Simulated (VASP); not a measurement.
Crystal: PbSe.

```
Pb Se
1.0
     0.08302    3.10995    3.10995
     3.10995    0.08302    3.10995
     3.10995    3.10995    0.08302
Pb Se
1 1
Direct
  0.00000 0.00000 0.00000
  0.50000 0.50000 0.50000
```

This cell differs from its parent crystal: epitaxial 111 strain -2.0%.

Base run:

```yaml
Program: VASP 6.6.1
Functional: PBE
Potentials_or_basis: VASP PAW PBE potentials, release 64 (Pb_d, Se)
Cutoff: 520 eV
k_mesh: 8 × 8 × 8
Occupations: fermi-dirac, width 0.02 eV
Spin: no spin polarisation
```

Its results: band gap on the k mesh 0.06 eV (least direct gap 0.28 eV); pressure 2.0 GPa.

The run is repeated on the same cell with these changes: functional from PBE to r2SCAN. What comes out?

Band gap on the k mesh 0.33 eV (least direct gap 0.57 eV); pressure 1.1 GPa.

Caveats: spin-orbit coupling is left out, which moves the levels of the heavy elements; the PAW data sets were made with another functional, which shifts forces and pressure a little (at least some runs).

A k mesh can miss the band edges.

Wall-clock times with 2 atoms in the input: PBE single point, 50 s; r2SCAN single point, 2.7 min. They ran on one MPI rank of Intel Xeon Platinum 8488C (Sapphire Rapids). Launch command: `mpirun -np 1 vasp_std > vasp.out`. Each time covers all that its run computed. The hosts were shared with other jobs.
